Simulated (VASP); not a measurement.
# K3OF (Pm-3m) in VASP: notebook

Aim: see how the results for K3OF move with the level of theory and the settings. Levels: PBEsol, r2SCAN+rVV10. Tasks: single point, relaxation of cell and atoms.

All numbers are computed with VASP 6.6.1; they aren't measurements. Logs are shortened: lines on timing, memory, paths and dates and some standing lists are left out, and cuts for length are marked.

## 1. The cell of the first run

The structure is cubic, space group Pm-3m (No. 221). Conventional cell: a = 5.043 Å, b = 5.043 Å, c = 5.043 Å, α = 90.00°, β = 90.00°, γ = 90.00°. Within 4.7 Å of F (site symmetry m-3m) lie 12 K at 3.57 Å and 8 O at 4.37 Å. O (site symmetry m-3m) has 6 K at 2.52 Å within 3.3 Å. K (site symmetry 4/mmm) has 2 O at 2.52 Å within 3.3 Å.

## 2. Single point, PBEsol

File INCAR:

```
PREC = Accurate ; ENCUT = 520
EDIFF = 1E-6 ; ISMEAR = -1
SIGMA = 0.03 ; LREAL = F
LASPH = T ; NELM = 100
ALGO = Normal ; ISIF = 2
LWAVE = F ; LCHARG = F
GGA = PS ; NBANDS = 28
```

File KPOINTS:

```
regular mesh
0
Gamma
  4 4 4
```

File POSCAR:

```
K3OF
1.0
    5.0428376226      0.0000000000      0.0000000000
    0.0000000000      5.0428376226      0.0000000000
    0.0000000000      0.0000000000      5.0428376226
F O K
1 1 3
Direct
    0.0000000000      0.0000000000      0.0000000000
    0.5000000000      0.5000000000      0.5000000000
    0.5000000000      0.5000000000      0.0000000000
    0.5000000000      0.0000000000      0.5000000000
    0.0000000000      0.5000000000      0.5000000000
```

Potentials or basis: VASP PAW PBE potentials, release 64 (F, O, K_sv).

Launch:

```console
$ cat potpaw_PBE.64/F/POTCAR potpaw_PBE.64/O/POTCAR potpaw_PBE.64/K_sv/POTCAR > POTCAR
$ mpirun -np 1 vasp_std > vasp.out
```

OUTCAR:

```text
PREC = Accurate
   ENCUT = 520
   EDIFF = 1E-6
   ISMEAR = -1
   LREAL = F
   LASPH = T
   NELM = 100
   ISIF = 2
   GGA = PS

 ion  position               nearest neighbor table
   1  0.000  0.000  0.000-
   2  0.500  0.500  0.500-   3 2.52   4 2.52   5 2.52   3 2.52   4 2.52   5 2.52
   3  0.500  0.500  0.000-   2 2.52   2 2.52   5 3.57   4 3.57   4 3.57   5 3.57   4 3.57   4 3.57
                             5 3.57   5 3.57
   4  0.500  0.000  0.500-   2 2.52   2 2.52   5 3.57   3 3.57   3 3.57   3 3.57   5 3.57   3 3.57
                             5 3.57   5 3.57
   5  0.000  0.500  0.500-   2 2.52   2 2.52   4 3.57   3 3.57   4 3.57   3 3.57   3 3.57   4 3.57
                             3 3.57   4 3.57

  LATTYP: Found a simple cubic cell.
 ALAT       =     5.0428376226

  Lattice vectors:

 A1 = (   5.0428376226,   0.0000000000,   0.0000000000)
 A2 = (   0.0000000000,   5.0428376226,   0.0000000000)
 A3 = (   0.0000000000,   0.0000000000,   5.0428376226)

Analysis of symmetry for initial positions (statically):
=====================================================================
 Subroutine PRICEL returns:
 Original cell was already a primitive cell.

 Routine SETGRP: Setting up the symmetry group for a
 simple cubic supercell.

 Subroutine GETGRP returns: Found 48 space group operations
 (whereof 48 operations were pure point group operations)
 out of a pool of 48 trial point group operations.

The static configuration has the point symmetry O_h .

Analysis of symmetry for dynamics (positions and initial velocities):
=====================================================================
 Subroutine PRICEL returns:
 Original cell was already a primitive cell.

 Routine SETGRP: Setting up the symmetry group for a
 simple cubic supercell.

 Subroutine GETGRP returns: Found 48 space group operations
 (whereof 48 operations were pure point group operations)
 out of a pool of 48 trial point group operations.

The dynamic configuration has the point symmetry O_h .

 Subroutine INISYM returns: Found 48 space group operations
 (whereof 48 operations are pure point group operations),
 and found     1 'primitive' translations

----------------------------------------------------------------------------------------

                                     Primitive cell

  volume of cell :     128.2404

  direct lattice vectors                    reciprocal lattice vectors
     5.042837623  0.000000000  0.000000000     0.198301051  0.000000000  0.000000000
     0.000000000  5.042837623  0.000000000     0.000000000  0.198301051  0.000000000
     0.000000000  0.000000000  5.042837623     0.000000000  0.000000000  0.198301051

  length of vectors
     5.042837623  5.042837623  5.042837623     0.198301051  0.198301051  0.198301051

  position of ions in fractional coordinates (direct lattice)
     0.000000000  0.000000000  0.000000000
     0.500000000  0.500000000  0.500000000
     0.500000000  0.500000000  0.000000000
     0.500000000  0.000000000  0.500000000
     0.000000000  0.500000000  0.500000000

  ion indices of the primitive-cell ions
   primitive index   ion index
                 1           1
                 2           2
                 3           3
                 4           4
                 5           5

----------------------------------------------------------------------------------------

 KPOINTS: regular mesh

Automatic generation of k-mesh.
 Grid dimensions read from file:
 generate k-points for:    4    4    4

 Generating k-lattice:

  Cartesian coordinates                     Fractional coordinates (reciprocal lattice)
     0.049575263  0.000000000  0.000000000     0.250000000  0.000000000  0.000000000
     0.000000000  0.049575263  0.000000000     0.000000000  0.250000000  0.000000000
     0.000000000  0.000000000  0.049575263     0.000000000  0.000000000  0.250000000

  Length of vectors
     0.049575263  0.049575263  0.049575263

  Shift w.r.t. Gamma in fractional coordinates (k-lattice)
     0.000000000  0.000000000  0.000000000

 Subroutine IBZKPT returns following result:
 ===========================================

 Found     10 irreducible k-points:

 Following reciprocal coordinates:
            Coordinates               Weight
  0.000000  0.000000  0.000000      1.000000
  0.250000  0.000000  0.000000      6.000000
  0.500000  0.000000  0.000000      3.000000
  0.250000  0.250000  0.000000     12.000000
  0.500000  0.250000  0.000000     12.000000
  0.500000  0.500000  0.000000      3.000000
  0.250000  0.250000  0.250000      8.000000
  0.500000  0.250000  0.250000     12.000000
  0.500000  0.500000  0.250000      6.000000
  0.500000  0.500000  0.500000      1.000000
   k-points           NKPTS =     10   k-points in BZ     NKDIM =     10   number of bands    NBANDS=     28
   number of dos      NEDOS =    301   number of ions     NIONS =      5
   total plane-waves  NPLWV =  64000
   dimension x,y,z NGX =    40 NGY =   40 NGZ =   40
   dimension x,y,z NGXF=    80 NGYF=   80 NGZF=   80
   ions per type =               1   1   3
   NGX,Y,Z   is equivalent  to a cutoff of  13.19, 13.19, 13.19 a.u.
   NGXF,Y,Z  is equivalent  to a cutoff of  26.37, 26.37, 26.37 a.u.
 SYSTEM =  unknown system
   PREC   = accura    normal or accurate (medium, high low for compatibility)
   ISTART =      0    job   : 0-new  1-cont  2-samecut
   ICHARG =      2    charge: 1-file 2-atom 10-const
   ISPIN  =      1    spin polarized calculation?
   LNONCOLLINEAR =      F non collinear calculations
   LSORBIT =      F    spin-orbit coupling
   LASPH  =      T    aspherical Exc in radial PAW
   ENCUT  =  520.0 eV  38.22 Ry    6.18 a.u.   9.38  9.38  9.38*2*pi/ulx,y,z
   NELM   =    100;   NELMIN=  2; NELMDL= -5     # of ELM steps
   EDIFF  = 0.1E-05   stopping-criterion for ELM
   LREAL  =      F    real-space projection
   EDIFFG = 0.1E-04   stopping-criterion for IOM
   NSW    =      0    number of steps for IOM
   IBRION =     -1    ionic relax: 0-MD 1-quasi-New 2-CG
   NFREE  =      0    steps in history (QN), initial steepest desc. (CG)
   ISIF   =      2    stress and relaxation
   ISYM   =      2    0-nonsym 1-usesym 2-fastsym
   POTIM  = 0.5000    time-step for ionic-motion
   TEBEG  =    0.0;   TEEND  =   0.0 temperature during run
   PSTRESS=    0.0 pullay stress
   NELECT =      40.0000    total number of electrons
   NUPDOWN=      -1.0000    fix difference up-down
   EMIN   =  10.00;   EMAX   =-10.00  energy-range for DOS
   EFERMI =   0.00;   METHOD = LEGACY
   ISMEAR =    -1;   SIGMA  =   0.03  broadening in eV -4-tet -1-fermi 0-gaus
   EFERMI_NEDOS =   21; number of points for ismear=-14 and -15
   IALGO  =     38    algorithm
   IMIX   =      4    mixing-type and parameters
     AMIX     =   0.40;   BMIX     =  1.00
     AMIX_MAG =   1.60;   BMIX_MAG =  1.00
  volume/ion in A,a.u.               =      25.65       173.08
  Fermi-wavevector in a.u.,A,eV,Ry     =   1.110248  2.098064 16.771218  1.232650
  Thomas-Fermi vector in A             =   2.246797
   LORBIT       =      0    0 simple, 1 ext, 2 COOP (PROOUT), +10 PAW based schemes
   GGA     = PS    functional components
   LHFCALC =     F    Hartree Fock is set to
   AEXX    =    0.0000 exact exchange contribution
   IVDW    =     0    specifies the selected vdW correction
   LEPSILON=     F    determine dielectric tensor
   LRPA    =     F    only Hartree local field effects (RPA)
 non-spin polarized calculation
  energy-cutoff  :      520.00
  volume of cell :      128.24
 maximum number of plane-waves:      3468
 NGX is ok and might be reduce to    40

 number of electron      40.0000015 magnetization

 Free energy of the ion-electron system (eV)
  ---------------------------------------------------
  ext. energy  EPLUGINS =         0.00000000
  ---------------------------------------------------
  free energy    TOTEN  =       -18.08748030 eV

  energy without entropy =      -18.08748029  energy(sigma->0) =      -18.08748030

 E-fermi :   0.6292     XC(G=0):  -7.5440

 val. band max:        0.1455074883   @ k =   0.0000   0.0000   0.0000
 cond. band min:       1.0647049535   @ k =   0.0000   0.0000   0.0000
 fundamental gap:      0.9191974652
 Fermi energy:         0.6291955547

 k-point     1 :       0.0000    0.0000    0.0000
  band No.  band energies     occupation
      1     -29.7697      2.00000
      2     -29.6317      2.00000
      3     -29.6317      2.00000
      4     -21.0983      2.00000
      5     -14.5743      2.00000
      6     -13.6200      2.00000
[... 20 lines left out ...]
     27       7.9695      0.00000
     28       8.0204      0.00000

 k-point     2 :       0.2500    0.0000    0.0000
  band No.  band energies     occupation
      1     -29.7519      2.00000
      2     -29.6485      2.00000
      3     -29.6314      2.00000
      4     -21.0990      2.00000
      5     -14.8524      2.00000
      6     -13.5739      2.00000
[... 20 lines left out ...]
     27       6.9572      0.00000
     28       7.5984      0.00000

 k-point     3 :       0.5000    0.0000    0.0000
  band No.  band energies     occupation
      1     -29.7237      2.00000
      2     -29.6757      2.00000
      3     -29.6312      2.00000
      4     -21.0993      2.00000
      5     -15.0491      2.00000
      6     -13.5054      2.00000
[... 20 lines left out ...]
     27       6.5282      0.00000
     28       7.1414      0.00000

 k-point     4 :       0.2500    0.2500    0.0000
  band No.  band energies     occupation
      1     -29.7359      2.00000
      2     -29.6535      2.00000
      3     -29.6410      2.00000
      4     -21.0990      2.00000
      5     -15.0770      2.00000
      6     -13.5525      2.00000
[... 20 lines left out ...]
     27       6.8694      0.00000
     28       6.9834      0.00000

 k-point     5 :       0.5000    0.2500    0.0000
  band No.  band energies     occupation
      1     -29.7095      2.00000
      2     -29.6754      2.00000
      3     -29.6441      2.00000
      4     -21.0990      2.00000
      5     -15.2509      2.00000
      6     -13.5842      2.00000
[... 20 lines left out ...]
     27       6.4338      0.00000
     28       6.4977      0.00000

 k-point     6 :       0.5000    0.5000    0.0000
  band No.  band energies     occupation
      1     -29.6772      2.00000
      2     -29.6751      2.00000
      3     -29.6751      2.00000
      4     -21.0990      2.00000
      5     -15.4135      2.00000
      6     -13.6507      2.00000
[... 20 lines left out ...]
     27       6.3763      0.00000
     28       6.4134      0.00000

 k-point     7 :       0.2500    0.2500    0.2500
  band No.  band energies     occupation
      1     -29.7224      2.00000
      2     -29.6532      2.00000
      3     -29.6532      2.00000
      4     -21.0989      2.00000
      5     -15.2724      2.00000
      6     -13.5644      2.00000
[... 20 lines left out ...]
     27       6.7050      0.00000
     28       6.8402      0.00000

 k-point     8 :       0.5000    0.2500    0.2500
  band No.  band energies     occupation
      1     -29.6992      2.00000
      2     -29.6751      2.00000
      3     -29.6529      2.00000
      4     -21.0987      2.00000
      5     -15.4311      2.00000
      6     -13.5948      2.00000
[... 20 lines left out ...]
     27       6.4064      0.00000
     28       6.4788      0.00000

 k-point     9 :       0.5000    0.5000    0.2500
  band No.  band energies     occupation
      1     -29.6759      2.00000
      2     -29.6748      2.00000
      3     -29.6748      2.00000
      4     -21.0980      2.00000
      5     -15.5813      2.00000
      6     -13.6532      2.00000
[... 20 lines left out ...]
     27       6.0307      0.00000
     28       6.7833      0.00000

 k-point    10 :       0.5000    0.5000    0.5000
  band No.  band energies     occupation
      1     -29.6745      2.00000
      2     -29.6745      2.00000
      3     -29.6745      2.00000
      4     -21.0973      2.00000
      5     -15.7242      2.00000
      6     -13.6557      2.00000
[... 20 lines left out ...]
     27       5.6398      0.00000
     28       6.9379      0.00000

------------------------ aborting loop because EDIFF is reached ----------------------------------------

  FORCE on cell =-STRESS in cart. coord.  units (eV):
  Direction    XX          YY          ZZ          XY          YZ          ZX
  --------------------------------------------------------------------------------------
  -------------------------------------------------------------------------------------
  Total        0.0718243      0.0718243      0.0718243     -0.0000000      0.0000000     -0.0000000
  in kB        0.8973394      0.8973394      0.8973394     -0.0000000      0.0000000     -0.0000000
  external PRESSURE =       0.8973394 kB  Pullay stress =       0.0000000 kB

 VOLUME and BASIS-vectors are now :
 -----------------------------------------------------------------------------
  energy-cutoff  :      520.00
  volume of cell :      128.24
      direct lattice vectors                 reciprocal lattice vectors
     5.042837623  0.000000000  0.000000000     0.198301051  0.000000000  0.000000000
     0.000000000  5.042837623  0.000000000     0.000000000  0.198301051  0.000000000
     0.000000000  0.000000000  5.042837623     0.000000000  0.000000000  0.198301051

 POSITION                                       TOTAL-FORCE (eV/Angst)
 -----------------------------------------------------------------------------------
      0.00000      0.00000      0.00000         0.000000      0.000000      0.000000
      2.52142      2.52142      2.52142         0.000000      0.000000      0.000000
      2.52142      2.52142      0.00000         0.000000      0.000000      0.000000
      2.52142      0.00000      2.52142         0.000000      0.000000      0.000000
      0.00000      2.52142      2.52142         0.000000      0.000000      0.000000
 -----------------------------------------------------------------------------------
    total drift:                                0.000000      0.000000     -0.000000

  FREE ENERGIE OF THE ION-ELECTRON SYSTEM (eV)
  ---------------------------------------------------
  free  energy   TOTEN  =       -18.0874803033 eV

  energy  without entropy=      -18.0874802877  energy(sigma->0) =      -18.08748030
```

It took 48 s on 1 thread of Intel Xeon 8481C, shared host; peak memory 0.25 GiB.

What came out:

| Quantity | Value |
| --- | --- |
| Free energy | -18.0875 eV |
| Pressure | 0.1 GPa |
| Band gap on the k mesh | 0.92 eV |

Levels at points of the mesh, in eV from the valence-band top:
| k point | band 16 | band 17 | band 18 | band 19 | band 20 | band 21 | band 22 | band 23 | band 24 | band 25 |
| --- | --- | --- | --- | --- | --- | --- | --- | --- | --- | --- |
| (0.00, 0.00, 0.00) | -3.03 | -3.03 | 0.00 | 0.00 | 0.00 | 0.92 | 3.83 | 3.83 | 4.86 | 4.86 |
| (0.50, 0.00, 0.00) | -3.05 | -3.05 | -0.96 | -0.12 | -0.12 | 2.68 | 2.93 | 4.98 | 5.35 | 5.51 |
| (0.50, 0.50, 0.00) | -3.14 | -3.06 | -1.05 | -1.05 | -0.23 | 3.86 | 4.11 | 4.11 | 5.43 | 5.82 |
| (0.50, 0.50, 0.50) | -3.08 | -3.08 | -1.20 | -1.20 | -1.20 | 3.72 | 4.97 | 4.97 | 4.97 | 5.49 |

Caveat: the PAW data sets were made with another functional, which shifts forces and pressure a little.

[end of part 1 of 2]
